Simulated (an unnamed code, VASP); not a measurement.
BaTiO3: VASP beside the unnamed code

```
Ba Ti O
1.0
     0.00000    2.85798   -2.87415
    -3.96333    0.00000    0.00000
     0.00000    8.92849    8.97501
Ba Ti O
3 3 9
Direct
  0.99112 0.00000 0.88333
  0.99157 0.00000 0.24300
  0.99134 0.00000 0.56316
  0.47612 0.50000 0.08789
  0.47590 0.50000 0.40806
  0.47567 0.50000 0.72823
  0.50975 0.00000 0.07713
  0.50953 0.00000 0.39730
  0.50930 0.00000 0.71746
  0.01994 0.50000 0.07832
  0.01972 0.50000 0.39849
  0.01949 0.50000 0.71866
  0.50591 0.50000 0.23395
  0.50568 0.50000 0.55412
  0.50546 0.50000 0.87429
```

Alike in both runs: task single point; functional r2SCAN; k mesh 6 × 6 × 2; occupations gaussian, width 0.05 eV; no spin polarisation.

```csv
,VASP,unnamed code
version,VASP 6.6.1,unnamed code
potentials or method,"VASP PAW PBE potentials, release 64 (Ba_sv, Ti_sv, O)","scalar-relativistic, plane waves, PAW"
plane-wave cutoff (eV),520,500
valence electrons in the cell,120,120
```

The unnamed code gave:

* gap on the k mesh at the Fermi level (eV): 2.26
* least direct gap on the mesh (eV): 3.04
* pressure (GPa): -2.9
* traceless stress, the component that is largest in VASP (GPa): -0.95
* rms of the force components (eV/Å): 0.247

**Question.** Estimate VASP's values.

**Answer.** gap on the k mesh at the Fermi level (eV): 2.27; least direct gap on the mesh (eV): 3.07; pressure (GPa): -1.2; traceless stress, the component that is largest in VASP (GPa): -1.00; rms of the force components (eV/Å): 0.250.

VASP's potentials were made for PBE, not for r2SCAN. Atom by atom the forces differ by 0.069 eV/Å (rms over components).

Spin-orbit coupling is off throughout.

Cost of the runs:

|  | VASP | unnamed code |
| --- | --- | --- |
| wall time | not given | 44 s |
| run on | 1 core | 2 threads |
| processor | Intel Xeon 6975P-C (Granite Rapids) | Intel Xeon at 2.7 GHz |
| launch command | `mpirun -np 1 vasp_std > vasp.out` | `dft run input.yaml --threads 2 --pin off --max-ram 5120MiB --backend cpu --events-out ev --progress --plain --runs-dir out` |

Each run was timed once on a host shared with other jobs, which can slow it. A run may also have computed things that aren't shown. The unnamed code was a development build. These times show the scale of the cost.
